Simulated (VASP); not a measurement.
# BN (P6_3mc) in VASP: notebook, part 2 of 2

VASP 6.6.1.

**3. Single point, PBE**

Input file INCAR:

```
SYSTEM = BN
PREC = Accurate
ENCUT = 600
EDIFF = 1E-6
ISMEAR = 0
SIGMA = 0.02
LREAL = .False.
LASPH = .True.
NELM = 120
ALGO = Normal
ISIF = 2
LWAVE = .False.
LCHARG = .False.
GGA = PE
NBANDS = 16
GGA_COMPAT = .False.
```

Input file KPOINTS:

```
regular mesh
0
Gamma
  6 6 4
  0 0 0
```

Input file POSCAR:

```
BN
1.0
    2.5360000000      0.0000000000      0.0000000000
   -1.2680000000      2.1962404240      0.0000000000
    0.0000000000      0.0000000000      4.1990000000
B N
2 2
Direct
    0.6666666667      0.3333333333      0.0000000000
    0.3333333333      0.6666666667      0.5000000000
    0.6666666667      0.3333333333      0.3750000000
    0.3333333333      0.6666666667      0.8750000000
```

Potentials or basis: VASP PAW PBE potentials, release 64 (B, N).

Run with:

```
$ cat potpaw_PBE.64/B/POTCAR potpaw_PBE.64/N/POTCAR > POTCAR
$ mpirun -np 1 vasp_std > vasp.out
```

OUTCAR:

```text
SYSTEM = BN
   PREC = Accurate
   ENCUT = 600
   EDIFF = 1E-6
   ISMEAR = 0
   LREAL = .False.
   LASPH = .True.
   NELM = 120
   ISIF = 2
   GGA = PE

 ion  position               nearest neighbor table
   1  0.667  0.333  0.000-   4 1.56   4 1.56   4 1.56   3 1.57
   2  0.333  0.667  0.500-   3 1.56   3 1.56   3 1.56   4 1.57
   3  0.667  0.333  0.375-   2 1.56   2 1.56   2 1.56   1 1.57
   4  0.333  0.667  0.875-   1 1.56   1 1.56   1 1.56   2 1.57

  LATTYP: Found a hexagonal cell.
 ALAT       =     2.5360000000
 C/A-ratio  =     1.6557570978

  Lattice vectors:

 A1 = (   2.5360000000,   0.0000000000,   0.0000000000)
 A2 = (  -1.2680000000,   2.1962404240,   0.0000000000)
 A3 = (   0.0000000000,   0.0000000000,   4.1990000000)

Analysis of symmetry for initial positions (statically):
=====================================================================
 Subroutine PRICEL returns:
 Original cell was already a primitive cell.

 Routine SETGRP: Setting up the symmetry group for a
 hexagonal supercell.

 Subroutine GETGRP returns: Found 12 space group operations
 (whereof  6 operations were pure point group operations)
[... 170 lines left out ...]
 fundamental gap:      5.1983675354
 Fermi energy:         7.8472613102

 k-point     1 :       0.0000    0.0000    0.0000
  band No.  band energies     occupation
      1     -12.8374      2.00000
      2      -8.6437      2.00000
      3      -3.3271      2.00000
      4       5.5470      2.00000
      5       5.5470      2.00000
      6       7.4333      2.00000
[... 376 lines left out ...]
      3      -1.2080      2.00000
      4      -1.2080      2.00000
      5      -0.1398      2.00000
      6      -0.1398      2.00000
[... 8 lines left out ...]
     15      24.5274      0.00000
     16      24.5274      0.00000

------------------------ aborting loop because EDIFF is reached ----------------------------------------

  FORCE on cell =-STRESS in cart. coord.  units (eV):
  Direction    XX          YY          ZZ          XY          YZ          ZX
  --------------------------------------------------------------------------------------
  -------------------------------------------------------------------------------------
  Total        1.2345913      1.2345913      1.0416211      0.0000000      0.0000000      0.0000000
  in kB       84.5782719     84.5782719     71.3584377      0.0000000      0.0000000      0.0000000
  external PRESSURE =      80.1716605 kB  Pullay stress =       0.0000000 kB

 VOLUME and BASIS-vectors are now :
 -----------------------------------------------------------------------------
  energy-cutoff  :      600.00
  volume of cell :       23.39
      direct lattice vectors                 reciprocal lattice vectors
     2.536000000  0.000000000  0.000000000     0.394321767  0.227661778  0.000000000
    -1.268000000  2.196240424  0.000000000     0.000000000  0.455323556  0.000000000
     0.000000000  0.000000000  4.199000000     0.000000000  0.000000000  0.238151941

 POSITION                                       TOTAL-FORCE (eV/Angst)
 -----------------------------------------------------------------------------------
      1.26800      0.73208      0.00000         0.000000      0.000000      0.052976
     -0.00000      1.46416      2.09950         0.000000      0.000000      0.052976
      1.26800      0.73208      1.57462         0.000000     -0.000000     -0.052976
     -0.00000      1.46416      3.67413        -0.000000      0.000000     -0.052976
 -----------------------------------------------------------------------------------
    total drift:                                0.000000     -0.000000     -0.000239

  FREE ENERGIE OF THE ION-ELECTRON SYSTEM (eV)
  ---------------------------------------------------
  free  energy   TOTEN  =       -34.8221453544 eV

  energy  without entropy=      -34.8221453544  energy(sigma->0) =      -34.82214535
```

OSZICAR:

```text
N       E                     dE             d eps       ncg     rms          rms(c)
DAV:   1     0.505160628867E+02    0.50516E+02   -0.91985E+03   672   0.110E+03
DAV:   2    -0.341397041889E+02   -0.84656E+02   -0.77012E+02   968   0.265E+02
DAV:   3    -0.367959593495E+02   -0.26563E+01   -0.26467E+01   832   0.431E+01
DAV:   4    -0.368031351938E+02   -0.71758E-02   -0.71755E-02   760   0.247E+00
DAV:   5    -0.368031525275E+02   -0.17334E-04   -0.17334E-04   792   0.114E-01    0.955E+00
DAV:   6    -0.349938533867E+02    0.18093E+01   -0.22426E+00   864   0.144E+01    0.453E+00
DAV:   7    -0.348512118950E+02    0.14264E+00   -0.34197E-01   840   0.479E+00    0.275E+00
DAV:   8    -0.348231202343E+02    0.28092E-01   -0.53612E-02   776   0.191E+00    0.262E-01
DAV:   9    -0.348218582154E+02    0.12620E-02   -0.20292E-03   760   0.590E-01    0.138E-01
DAV:  10    -0.348221386697E+02   -0.28045E-03   -0.50379E-04   800   0.182E-01    0.260E-02
DAV:  11    -0.348221442179E+02   -0.55482E-05   -0.33368E-05   832   0.583E-02    0.148E-02
DAV:  12    -0.348221452605E+02   -0.10426E-05   -0.57809E-06   784   0.247E-02    0.225E-03
DAV:  13    -0.348221453544E+02   -0.93825E-07   -0.17035E-07   360   0.426E-03
   1 F= -.34822145E+02 E0= -.34822145E+02  d E =-.273520E-33
```

Wall time 5.8 s (1 thread of Intel Xeon 8481C, shared host); peak memory 0.13 GiB.

Results:

```yaml
Free_energy: -34.8221 eV
Pressure: 8.0 GPa
Largest_force: 0.053 eV/Å
Band_gap_on_the_k_mesh: 5.20 eV (least direct gap 8.39 eV)
```

Forces on the atoms (eV/Å):
```
B    0.000  0.000  0.053
B    0.000  0.000  0.053
N    0.000  0.000 -0.053
N    0.000  0.000 -0.053
```

Caveat: the k points lie up to 0.48 Å⁻¹ apart. A k mesh can miss the band edges.

**4. Single point, PBE**

Input file INCAR:

```
SYSTEM = BN
  PREC = Accurate
  ENCUT = 600
  EDIFF = 1E-6
  ISMEAR = 0
  SIGMA = 0.02
  LREAL = .FALSE.
  LASPH = .TRUE.
  NELM = 120
  ALGO = Normal
  ISIF = 2
  LWAVE = .FALSE.
  LCHARG = .FALSE.
  GGA = PE
  NBANDS = 16
  GGA_COMPAT = .FALSE.
```

Input file KPOINTS:

```
Automatic mesh
0
G
  12 12 6
  0 0 0
```

POSCAR is that of step 3.

Run with:

```
$ cat potpaw_PBE.64/B/POTCAR potpaw_PBE.64/N/POTCAR > POTCAR
$ mpirun -np 1 vasp_std > vasp.out
```

It took 22 s on 1 thread of Intel Xeon 8481C, shared host; peak memory 0.15 GiB.

It converged, with:

```yaml
Free_energy: -34.8263 eV
Pressure: 8.0 GPa
Largest_force: 0.058 eV/Å
Band_gap_on_the_k_mesh: 5.20 eV (least direct gap 8.35 eV)
```

Forces on the atoms (eV/Å):
```
B    0.000  0.000  0.058
B    0.000  0.000  0.058
N    0.000  0.000 -0.058
N    0.000  0.000 -0.058
```

Stress tensor (GPa, compression positive):
```
8.40 0.00 0.00
0.00 8.40 0.00
0.00 0.00 7.19
```

Levels at points of the mesh, in eV from the valence-band top:
```csv
k point,band 6,band 7,band 8,band 9,band 10,band 11
"(0.00, 0.00, 0.00)",-0.25,0.00,0.00,8.44,8.44,8.62
"(0.50, 0.00, 0.00)",-5.03,-4.44,-2.14,6.77,8.01,10.71
"(0.00, 0.00, 0.50)",-1.18,-1.18,-1.18,9.61,9.61,10.00
"(0.50, 0.00, 0.50)",-3.81,-3.59,-3.59,6.64,6.64,10.11
```

Caveat: the cell stands under pressure.

**5. Single point, PBE**

Input file INCAR:

```
SYSTEM = BN
PREC = Accurate
ENCUT = 600
EDIFF = 1E-6
ISMEAR = 0
SIGMA = 0.02
LREAL = .False.
LASPH = .True.
NELM = 120
ALGO = Normal
ISIF = 2
LWAVE = .False.
LCHARG = .False.
GGA = PE
NBANDS = 16
GGA_COMPAT = .False.
```

Input file KPOINTS:

```
Automatic mesh
0
Gamma
  9 9 4
  0 0 0
```

POSCAR is that of step 4.

Potentials or basis: VASP PAW PBE potentials, release 64 (B, N).

Run with:

```
$ cat potpaw_PBE.64/B/POTCAR potpaw_PBE.64/N/POTCAR > POTCAR
$ mpirun -np 1 vasp_std > vasp.out
```

OUTCAR:

```text
SYSTEM = BN
   PREC = Accurate
   ENCUT = 600
   EDIFF = 1E-6
   ISMEAR = 0
   LREAL = .False.
   LASPH = .True.
   NELM = 120
   ISIF = 2
   GGA = PE

 ion  position               nearest neighbor table
   1  0.667  0.333  0.000-   4 1.56   4 1.56   4 1.56   3 1.57
   2  0.333  0.667  0.500-   3 1.56   3 1.56   3 1.56   4 1.57
   3  0.667  0.333  0.375-   2 1.56   2 1.56   2 1.56   1 1.57
   4  0.333  0.667  0.875-   1 1.56   1 1.56   1 1.56   2 1.57

  LATTYP: Found a hexagonal cell.
 ALAT       =     2.5360000000
 C/A-ratio  =     1.6557570978

  Lattice vectors:

 A1 = (   2.5360000000,   0.0000000000,   0.0000000000)
 A2 = (  -1.2680000000,   2.1962404240,   0.0000000000)
 A3 = (   0.0000000000,   0.0000000000,   4.1990000000)

Analysis of symmetry for initial positions (statically):
=====================================================================
 Subroutine PRICEL returns:
 Original cell was already a primitive cell.

 Routine SETGRP: Setting up the symmetry group for a
 hexagonal supercell.

 Subroutine GETGRP returns: Found 12 space group operations
[... 174 lines left out ...]
 cond. band min:      12.8796395185   @ k =   0.3333   0.3333   0.0000
 fundamental gap:      5.1995229659
 Fermi energy:         7.7720573014

 k-point     1 :       0.0000    0.0000    0.0000
  band No.  band energies     occupation
      1     -12.8384      2.00000
      2      -8.6449      2.00000
      3      -3.3279      2.00000
      4       5.5457      2.00000
      5       5.5457      2.00000
      6       7.4317      2.00000
[... 433 lines left out ...]
      3      -1.2542      2.00000
      4      -0.5957      2.00000
      5      -0.5957      2.00000
      6       1.3406      2.00000
[... 8 lines left out ...]
     15      24.2310      0.00000
     16      24.2310      0.00000

 [... further k-points ...]

------------------------ aborting loop because EDIFF is reached ----------------------------------------

  FORCE on cell =-STRESS in cart. coord.  units (eV):
  Direction    XX          YY          ZZ          XY          YZ          ZX
  --------------------------------------------------------------------------------------
  -------------------------------------------------------------------------------------
  Total        1.2266001      1.2266001      1.0493080     -0.0000000      0.0000000      0.0000000
  in kB       84.0308177     84.0308177     71.8850482     -0.0000000      0.0000000      0.0000000
  external PRESSURE =      79.9822279 kB  Pullay stress =       0.0000000 kB

 VOLUME and BASIS-vectors are now :
 -----------------------------------------------------------------------------
  energy-cutoff  :      600.00
  volume of cell :       23.39
      direct lattice vectors                 reciprocal lattice vectors
     2.536000000  0.000000000  0.000000000     0.394321767  0.227661778  0.000000000
    -1.268000000  2.196240424  0.000000000     0.000000000  0.455323556  0.000000000
     0.000000000  0.000000000  4.199000000     0.000000000  0.000000000  0.238151941

 POSITION                                       TOTAL-FORCE (eV/Angst)
 -----------------------------------------------------------------------------------
      1.26800      0.73208      0.00000        -0.000000      0.000000      0.057317
     -0.00000      1.46416      2.09950        -0.000000     -0.000000      0.057317
      1.26800      0.73208      1.57462        -0.000000      0.000000     -0.057317
     -0.00000      1.46416      3.67413         0.000000     -0.000000     -0.057317
 -----------------------------------------------------------------------------------
    total drift:                                0.000000     -0.000000     -0.000239

  FREE ENERGIE OF THE ION-ELECTRON SYSTEM (eV)
  ---------------------------------------------------
  free  energy   TOTEN  =       -34.8263114986 eV

  energy  without entropy=      -34.8263114986  energy(sigma->0) =      -34.82631150
```

Wall time 11 s (1 thread of Intel Xeon 8481C, shared host); peak memory 0.14 GiB.

What came out:

- Free energy: -34.8263 eV
- Pressure: 8.0 GPa
- Largest force: 0.057 eV/Å
- Band gap on the k mesh: 5.20 eV (least direct gap 8.35 eV)

Forces in eV/Å, atoms in the order of the input:
```
B    0.000  0.000  0.057
B    0.000  0.000  0.057
N    0.000  0.000 -0.057
N    0.000  0.000 -0.057
```

Stress tensor (GPa, compression positive):
```
8.40 0.00 0.00
0.00 8.40 0.00
0.00 0.00 7.19
```

Caveat: the cell stands under pressure.

**6. The runs side by side**

```tsv
k mesh	gap on the mesh (eV)	pressure (GPa)	largest force (eV/Å)
9 × 9 × 4	5.20	8.0	0.06
6 × 6 × 4	5.20	8.0	0.05
12 × 12 × 6	5.20	8.0	0.06
```

Alike in all rows: task single point; level PBE; potentials or basis VASP PAW PBE potentials, release 64 (B, N); no spin polarisation; cell as given; cutoff (eV) 600; smearing gaussian 0.02 eV.

Caveats: some runs use coarse meshes; the cell stands under pressure (at least some runs).

Absolute energies hang on the potentials; compare differences alone.
